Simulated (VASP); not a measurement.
# Mn2Sb2Pd3 (a cell with a defect) in VASP: a series of runs

The runs below take Mn2Sb2Pd3 (a cell with a defect) through single point, with r2SCAN.

All numbers are computed with VASP 6.6.1; they aren't measurements. Logs are shortened: lines on timing, memory, paths and dates and some standing lists are left out, and cuts for length are marked.

## Step 1: The cell of the first run

The cell holds a defect, 7 atoms: a = 4.458 Å, b = 4.483 Å, c = 6.367 Å, α = 90.59°, β = 90.63°, γ = 91.54°.

## Step 2: Single point, r2SCAN, collinear spin, ferrimagnetic start

POSCAR reads:

```
Mn2Sb2Pd3
1.0
   -3.1947330000     -0.0248030000      3.1096390000
    3.2123990000     -0.0232740000      3.1273050000
    0.0015290000      6.3668610000     -0.0480770000
Mn Pd Sb
2 3 2
Direct
    0.9839390000      0.0035810000      0.0145330000
    0.4979350000      0.5074570000      0.5087750000
    0.0223970000      0.4980850000      0.2609340000
    0.4993700000      0.0119120000      0.7367800000
    0.4885080000      0.0098250000      0.2358760000
    0.0077620000      0.0106480000      0.4831260000
    0.4928890000      0.4995730000      0.0088360000
```

INCAR.step1 reads:

```
SYSTEM = Mn2Sb2Pd3
PREC = Accurate
ENCUT = 520
ISMEAR = -5
SIGMA = 0.1
LREAL = .FALSE.
LASPH = .TRUE.
NELM = 150
ISPIN = 2
MAGMOM = 4.5 -4.5 1 -1 1 0 0
LMAXMIX = 4
NBANDS = 46
GGA = PE
ALGO = Normal
EDIFF = 1E-4
LWAVE = .TRUE.
LCHARG = .FALSE.
```

INCAR.step2 reads:

```
SYSTEM = Mn2Sb2Pd3
PREC = Accurate
ENCUT = 520
EDIFF = 1E-7
ISMEAR = -1
SIGMA = 0.1
LREAL = .FALSE.
LASPH = .TRUE.
NELM = 150
ALGO = Normal
ISIF = 2
LWAVE = .FALSE.
LCHARG = .FALSE.
ISPIN = 2
MAGMOM = 4.5 -4.5 1 -1 1 0 0
LORBIT = 11
LMAXMIX = 4
METAGGA = R2SCAN
LMIXTAU = .TRUE.
NBANDS = 46
ISTART = 1
```

KPOINTS reads:

```
Automatic mesh
0
Gamma
  4 4 3
  0.5 0.5 0.5
```

Potentials or basis: VASP PAW PBE potentials, release 64 (Mn_pv, Pd, Sb).

Run with:

```
> cat potpaw_PBE.64/Mn_pv/POTCAR potpaw_PBE.64/Pd/POTCAR potpaw_PBE.64/Sb/POTCAR > POTCAR
> cp INCAR.step1 INCAR
> mpirun -np 1 vasp_std > vasp.out
> cp INCAR.step2 INCAR
> mpirun -np 1 vasp_std > vasp.out
```

OUTCAR:

```text
SYSTEM = Mn2Sb2Pd3
   PREC = Accurate
   ENCUT = 520
   EDIFF = 1E-7
   ISMEAR = -1
   LREAL = .FALSE.
   LASPH = .TRUE.
   NELM = 150
   ISIF = 2
   ISPIN = 2
   LORBIT = 11
   METAGGA = R2SCAN
   ISTART = 1

 ion  position               nearest neighbor table
   1  0.984  0.004  0.015-   5 2.63   5 2.64   3 2.70   3 2.78   4 2.78   4 2.91   6 2.98   7 3.10
                             7 3.13   7 3.16   7 3.25   6 3.39
   2  0.498  0.507  0.509-   3 2.63   4 2.67   4 2.67   5 2.81   3 2.84   5 2.86   6 3.08   6 3.17
                             7 3.18   7 3.18   6 3.19   6 3.23
   3  0.022  0.498  0.261-   6 2.62   2 2.63   7 2.66   6 2.69   1 2.70   1 2.78   2 2.84   7 2.84
                             5 3.06   5 3.06   5 3.19   5 3.35
   4  0.499  0.012  0.737-   2 2.67   2 2.67   6 2.71   7 2.78   1 2.78   6 2.80   7 2.89   1 2.91
                             5 3.18   5 3.19
   5  0.489  0.010  0.236-   1 2.63   1 2.64   7 2.64   6 2.67   7 2.69   6 2.79   2 2.81   2 2.86
                             3 3.06   3 3.06   4 3.18   4 3.19   3 3.19   3 3.35
   6  0.008  0.011  0.483-   3 2.62   5 2.67   3 2.69   4 2.71   5 2.79   4 2.80   1 2.98   2 3.08
                             2 3.17   2 3.19   2 3.23   1 3.39
   7  0.493  0.500  0.009-   5 2.64   3 2.66   5 2.69   4 2.78   3 2.84   4 2.89   1 3.10   1 3.13
                             1 3.16   2 3.18   2 3.18   1 3.25

  LATTYP: Found a triclinic cell.
 ALAT       =     4.4583392469
 B/A-ratio  =     1.4371173171
 C/A-ratio  =     1.4281198326
 COS(alpha) =     0.0004579550
 COS(beta)  =     0.0110018782
 COS(gamma) =     0.7146501242

  Lattice vectors:

 A1 = (  -3.1947330000,  -0.0248030000,   3.1096390000)
 A2 = (  -6.4071320000,  -0.0015290000,  -0.0176660000)
 A3 = (  -0.0015290000,  -6.3668610000,   0.0480770000)

Analysis of symmetry for initial positions (statically):
=====================================================================
 Subroutine PRICEL returns:
 Original cell was already a primitive cell.

 Routine SETGRP: Setting up the symmetry group for a
 triclinic supercell.

 Subroutine GETGRP returns: Found  1 space group operations
 (whereof  1 operations were pure point group operations)
 out of a pool of  2 trial point group operations.

The static configuration has the point symmetry C_1 .

Analysis of symmetry for dynamics (positions and initial velocities):
=====================================================================
 Subroutine PRICEL returns:
 Original cell was already a primitive cell.

 Routine SETGRP: Setting up the symmetry group for a
[... 168 lines left out ...]

 Free energy of the ion-electron system (eV)
  ---------------------------------------------------
  ext. energy  EPLUGINS =         0.00000000
  ---------------------------------------------------
  free energy    TOTEN  =      -152.47680542 eV

  energy without entropy =     -152.36551436  energy(sigma->0) =     -152.42115989

 E-fermi :   9.2017     XC(G=0): -12.3888

 val. band max:        9.1935323556   @ k =  -0.1250   0.1250   0.1667
 cond. band min:       9.2073369167   @ k =  -0.1250   0.1250   0.5000
 fundamental gap:      0.0138045611
 Fermi energy:         9.2016800136

 spin component 1

 k-point     1 :       0.1250    0.1250    0.1667
  band No.  band energies     occupation
      1     -43.7823      1.00000
      2     -43.7784      1.00000
      3     -43.7318      1.00000
      4     -37.9451      1.00000
      5     -37.9404      1.00000
      6     -37.9242      1.00000
[... 1141 lines left out ...]
     44      14.3589      0.00000
     45      14.5397      0.00000
 Fermi energy:         9.2016800136

 spin component 2

 k-point     1 :       0.1250    0.1250    0.1667
  band No.  band energies     occupation
      1     -43.7711      1.00000
      2     -43.7491      1.00000
      3     -43.7161      1.00000
      4     -38.0026      1.00000
      5     -37.9904      1.00000
      6     -37.9670      1.00000
[... 1141 lines left out ...]
     44      13.9871      0.00000
     45      14.3775      0.00000
 [bands above 45 left out]

------------------------ aborting loop because EDIFF is reached ----------------------------------------

  FORCE on cell =-STRESS in cart. coord.  units (eV):
  Direction    XX          YY          ZZ          XY          YZ          ZX
  --------------------------------------------------------------------------------------
  -------------------------------------------------------------------------------------
  Total        3.6412955      2.1136861      3.7851942     -0.1334325      0.0099494      0.3062408
  in kB       45.8631963     26.6225033     47.6756428     -1.6806218      0.1253155      3.8571940
  external PRESSURE =      40.0537808 kB  Pullay stress =       0.0000000 kB

 VOLUME and BASIS-vectors are now :
 -----------------------------------------------------------------------------
  energy-cutoff  :      520.00
  volume of cell :      127.20
      direct lattice vectors                 reciprocal lattice vectors
    -3.194733000 -0.024803000  3.109639000    -0.156519702  0.001251719  0.160787920
     3.212399000 -0.023274000  3.127305000     0.155634902  0.001170074  0.159903120
     0.001529000  6.366861000 -0.048077000    -0.000040823  0.157072422  0.001210896

 POSITION                                       TOTAL-FORCE (eV/Angst)
 -----------------------------------------------------------------------------------
     -3.13190      0.06804      3.07020        -0.171420     -1.071843     -0.039327
      0.04016      3.21514      3.11091        -0.218973      0.303313      0.350424
      1.52889      1.64918      1.61477         0.645866     -0.282236     -0.178641
     -1.55596      4.67831      1.55469        -0.120521      0.413197     -0.038705
     -1.52873      1.48944      1.53847        -0.282755      0.347359      0.037654
      0.01015      3.07556      0.03421         0.216037      1.769055     -0.686446
      0.03019      0.03241      3.09460        -0.068235     -1.478845      0.555042
 -----------------------------------------------------------------------------------
    total drift:                                0.018668      0.005913     -0.000320

  FREE ENERGIE OF THE ION-ELECTRON SYSTEM (eV)
  ---------------------------------------------------
  free  energy   TOTEN  =      -152.4768054235 eV

  energy  without entropy=     -152.3655143601  energy(sigma->0) =     -152.42115989

 total charge

# of ion       s       p       d       tot
------------------------------------------
    1        0.277   6.194   4.936  11.407
    2        0.275   6.190   4.931  11.396
    3        0.527   0.578   8.646   9.752
    4        0.510   0.471   8.612   9.592
    5        0.491   0.536   8.709   9.735
    6        1.081   1.266   0.081   2.427
    7        1.087   1.251   0.074   2.412
--------------------------------------------------
tot          4.248  16.485  35.989  56.722

 magnetization (x)

# of ion       s       p       d       tot
------------------------------------------
    1        0.044   0.039   4.104   4.186
    2       -0.043  -0.038  -4.126  -4.207
    3        0.003   0.003  -0.030  -0.024
    4        0.005  -0.001  -0.057  -0.054
    5       -0.004  -0.001   0.028   0.023
    6       -0.008  -0.020   0.002  -0.026
    7        0.002   0.004  -0.001   0.004
--------------------------------------------------
tot         -0.002  -0.015  -0.080  -0.097
```

OSZICAR.step1:

```text
N       E                     dE             d eps       ncg     rms          rms(c)
DAV:   1     0.597226570201E+03    0.59723E+03   -0.31834E+04  4704   0.147E+03
DAV:   2    -0.113429259954E+02   -0.60857E+03   -0.57680E+03  4626   0.391E+02
DAV:   3    -0.445068344620E+02   -0.33164E+02   -0.31957E+02  4954   0.100E+02
DAV:   4    -0.452123064203E+02   -0.70547E+00   -0.70111E+00  4932   0.144E+01
DAV:   5    -0.452273130922E+02   -0.15007E-01   -0.15015E-01  4930   0.225E+00    0.203E+01
DAV:   6    -0.472246590178E+02   -0.19973E+01   -0.22739E+01  4888   0.497E+01    0.311E+01
DAV:   7    -0.431803682601E+02    0.40443E+01   -0.32901E+01  4776   0.590E+01    0.112E+01
DAV:   8    -0.433114940391E+02   -0.13113E+00   -0.15501E+00  4752   0.972E+00    0.555E+00
DAV:   9    -0.432771819583E+02    0.34312E-01   -0.72574E-01  5214   0.824E+00    0.377E+00
DAV:  10    -0.432090728686E+02    0.68109E-01   -0.34713E-01  5260   0.666E+00    0.162E+00
DAV:  11    -0.432096005892E+02   -0.52772E-03   -0.35384E-02  4782   0.164E+00    0.826E-01
DAV:  12    -0.432112647981E+02   -0.16642E-02   -0.75044E-03  4936   0.669E-01    0.299E-01
DAV:  13    -0.432112625243E+02    0.22738E-05   -0.16104E-03  4912   0.321E-01    0.938E-02
DAV:  14    -0.432113926003E+02   -0.13008E-03   -0.37909E-04  4002   0.172E-01    0.391E-02
DAV:  15    -0.432113865794E+02    0.60210E-05   -0.46429E-05  2376   0.703E-02
   1 F= -.43211387E+02 E0= -.43211387E+02  d E =0.000000E+00  mag=    -0.1529
```

Wall time 19 min (1 thread of AMD EPYC 9R45 (Zen 5), shared host); peak memory 0.42 GiB.

What came out:

| Quantity | Value |
| --- | --- |
| Free energy | -152.4768 eV |
| Pressure | 4.0 GPa |
| Largest force | 1.910 eV/Å |
| Net moment | -0.11 μB per cell |
| Site moments | Mn +4.19, -4.21; Pd -0.02, -0.05, +0.02; Sb -0.03, +0.00 μB |
| Valence electrons inside the program's atomic spheres | Mn 11.41, 11.40; Pd 9.75, 9.59, 9.73; Sb 2.43, 2.41 |

Forces on the atoms (eV/Å):
```
Mn  -0.171 -1.072 -0.039
Mn  -0.219  0.303  0.350
Pd   0.646 -0.282 -0.179
Pd  -0.121  0.413 -0.039
Pd  -0.283  0.347  0.038
Sb   0.216  1.769 -0.686
Sb  -0.068 -1.479  0.555
```

Caveat: the PAW data sets were made with another functional, which shifts forces and pressure a little; spin-orbit coupling is left out, which moves the levels of the heavy elements; tetrahedron occupations give inexact forces and stress in metals.

## Step 3: Single point, r2SCAN, collinear spin, ferrimagnetic start

POSCAR is that of step 2.

INCAR.step1 reads:

```
SYSTEM = Mn2Sb2Pd3
  PREC = Accurate
  ENCUT = 520
  ISMEAR = -5
  SIGMA = 0.1
  LREAL = .FALSE.
  LASPH = .TRUE.
  NELM = 150
  ISPIN = 2
  MAGMOM = 4.57 4.57 0.07 0.09 -0.01 -0.06 -0.07
  LMAXMIX = 4
  GGA = PE
  ALGO = Normal
  EDIFF = 1E-4
  LWAVE = .TRUE.
  LCHARG = .FALSE.
```

INCAR.step2 reads:

```
SYSTEM = Mn2Sb2Pd3
  PREC = Accurate
  ENCUT = 520
  EDIFF = 1E-6
  ISMEAR = -1
  SIGMA = 0.1
  LREAL = .FALSE.
  LASPH = .TRUE.
  NELM = 150
  ALGO = Normal
  ISIF = 2
  LWAVE = .FALSE.
  LCHARG = .FALSE.
  ISPIN = 2
  MAGMOM = 4.57 4.57 0.07 0.09 -0.01 -0.06 -0.07
  LORBIT = 10
  LMAXMIX = 4
  METAGGA = R2SCAN
  LMIXTAU = .TRUE.
  ISTART = 1
```

KPOINTS is that of step 2.

Potentials or basis: VASP PAW PBE potentials, release 64 (Mn_pv, Pd, Sb).

Run with:

```
> cat potpaw_PBE.64/Mn_pv/POTCAR potpaw_PBE.64/Pd/POTCAR potpaw_PBE.64/Sb/POTCAR > POTCAR
> cp INCAR.step1 INCAR
> mpirun -np 1 vasp_std > vasp.out
> cp INCAR.step2 INCAR
> mpirun -np 1 vasp_std > vasp.out
```

It took 6.4 min on 1 thread of Intel Xeon 6975P-C (Granite Rapids), shared host; peak memory 0.44 GiB.

The run converged. Its results:

| Item | Value |
| --- | --- |
| Free energy | -152.6223 eV |
| Pressure | 3.5 GPa |
| Largest force | 1.948 eV/Å |
| Net moment | 8.54 μB per cell |
| Site moments | Mn +4.18; Pd +0.02, +0.05, -0.01; Sb -0.07 μB |
| Valence electrons inside the program's atomic spheres | Mn 11.40; Pd 9.75, 9.59, 9.74; Sb 2.43, 2.41 |

Forces in eV/Å, atoms in the order of the input:
```
Mn  -0.200 -1.121  0.001
Mn  -0.214  0.283  0.320
Pd   0.720 -0.304 -0.233
Pd  -0.127  0.427 -0.045
Pd  -0.297  0.389  0.055
Sb   0.205  1.813 -0.682
Sb  -0.086 -1.487  0.584
```

Stress tensor (GPa, compression positive):
```
 3.95 -0.04  0.15
-0.04  2.54 -0.11
 0.15 -0.11  4.06
```

Levels at points of the mesh, in eV from the Fermi level:
Spin up:
```tsv
k point	band 35	band 36	band 37	band 38	band 39	band 40
(0.12, 0.12, 0.17)	-1.65	-1.33	-0.01	1.30	1.70	2.43
```
Spin down:
```
           k point  band 26  band 27  band 28  band 29  band 30  band 31  band 32  band 33
(0.12, 0.12, 0.17)    -1.47    -0.85    -0.56     0.49     0.68     0.97     1.40     1.53
```

Caveat: the PAW data sets were made with another functional, which shifts forces and pressure a little; spin-orbit coupling is left out, which moves the levels of the heavy elements; tetrahedron occupations give inexact forces and stress in metals.
